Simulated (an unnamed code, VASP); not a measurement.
# Two plane-wave programs on NbP

```xyz
8
Lattice="-3.3470 0.0000 0.0000 0.0000 -3.3470 0.0000 -0.3347 0.0000 11.4280" Properties=species:S:1:pos:R:3 pbc="T T T"
Nb    0.0000    0.0000    6.6709
Nb   -1.6735   -1.6735    0.9569
Nb   -1.6735    0.0000    3.8139
Nb    0.0000   -1.6735    9.5279
P    -1.6735   -1.6735    7.6144
P    -3.3470    0.0000    1.9004
P    -3.3470   -1.6735    4.7574
P    -1.6735    0.0000   10.4714
```

Alike in both runs: task single point; functional PBE; k mesh 14 × 14 × 4; occupations gaussian, width 0.15 eV; no spin polarisation.

|  | VASP | unnamed code |
| --- | --- | --- |
| version | VASP 6.6.1 | unnamed code |
| potentials or method | VASP PAW PBE potentials, release 64 (Nb_sv, P) | scalar-relativistic, plane waves, PAW |
| plane-wave cutoff (eV) | 520 | 420 |
| valence electrons in the cell | 72 | 72 |

The unnamed code gave:

- gap on the k mesh at the Fermi level (eV): none
- pressure (GPa): 0.0
- traceless stress, the component that is largest in VASP (GPa): 1.94
- rms of the force components (eV/Å): 0.165

Problem. Which values does VASP return?

Solution. gap on the k mesh at the Fermi level (eV): none; pressure (GPa): -0.7; traceless stress, the component that is largest in VASP (GPa): 1.93; rms of the force components (eV/Å): 0.166.

Atom by atom the forces differ by 0.004 eV/Å (rms over components). A gap of «none» marks a metal or a gap that the smearing closes. With one functional, cell and mesh, what is left measures potentials, basis and numerics.

Run times:

- unnamed code: 50 s of wall time on 2 threads of an Arm Neoverse V2, started by `dft run input.yaml --threads 2 --pin off --max-ram 5120MiB --backend cpu --events-out ev --progress --plain --runs-dir out`.

Each run was timed once on a shared host, so it is rough. A time includes anything else that the run computed. The unnamed code was a development build.
